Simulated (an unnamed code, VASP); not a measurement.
Two plane-wave programs on S

Contents of POSCAR:

```
S
1.0
    0.0000000000      1.9939585068      1.9939585068
    1.9939585068      0.0000000000      1.9939585068
    1.9939585068      1.9939585068      0.0000000000
S
1
Direct
    0.0000000000      0.0000000000      0.0000000000
```

INCAR.step1

```
PREC = Accurate
ENCUT = 440
ISMEAR = -1
SIGMA = 0.03
LREAL = F
LASPH = T
NELM = 120
NBANDS = 9
GGA = PE
ALGO = Normal
EDIFF = 1E-5
LWAVE = T
LCHARG = F
GGA_COMPAT = F
```

Contents of INCAR.step2:

```
PREC = Accurate
ENCUT = 440
EDIFF = 1E-8
ISMEAR = -1
SIGMA = 0.03
LREAL = F
LASPH = T
NELM = 120
ALGO = Normal
ISIF = 2
LWAVE = F
LCHARG = F
METAGGA = R2SCAN
LMIXTAU = T
LEFG = T
NBANDS = 9
ISTART = 1
GGA_COMPAT = F
```

File KPOINTS:

```
Automatic mesh
0
Gamma
  16 16 16
```

Input for the unnamed code:

```yaml
crystal:
  lattice:
    - [0.0, 1.9939585068, 1.9939585068]
    - [1.9939585068, 0.0, 1.9939585068]
    - [1.9939585068, 1.9939585068, 0.0]
  atoms:
    - { symbol: S, position: [0.0, 0.0, 0.0] }
kpoints:
  mp_grid: { grid: [16, 16, 16] }
  band_path:
    path:
      - [0.0, 0.0, 0.0]
      - [0.5, 0.0, 0.5]
      - [0.625, 0.25, 0.625]
      - [0.375, 0.375, 0.75]
      - [0.0, 0.0, 0.0]
      - [0.5, 0.5, 0.5]
      - [0.5, 0.25, 0.75]
      - [0.5, 0.0, 0.5]
    npoints: 5
scf:
  occupations: { method: fermi_dirac, width: 0.03 }
hamiltonian:
  xc: r2scan
  pseudopotentials: { kind: paw }
output:
  forces: true
  stress: true
  eigenvalues: true
  efg: { contact_densities: true }
```

Alike in both runs: task electric field gradients; functional r2SCAN; k mesh 16 × 16 × 16; occupations fermi-dirac, width 0.03 eV; no spin polarisation.

```csv
,VASP,unnamed code
version,VASP 6.6.1,unnamed code
potentials or method,"VASP PAW PBE potentials, release 64 (S)","PAW with the unnamed code's default frozen-core files, scalar-relativistic"
plane-wave cutoff (eV),440,500
valence electrons in the cell,6,6
```

The unnamed code gave:

- pressure (GPa): 0.9

Estimate VASP's values.

pressure (GPa): 0.7.

VASP's potentials were made for PBE, not for r2SCAN. With one functional, cell and mesh, what is left measures potentials, basis and numerics.
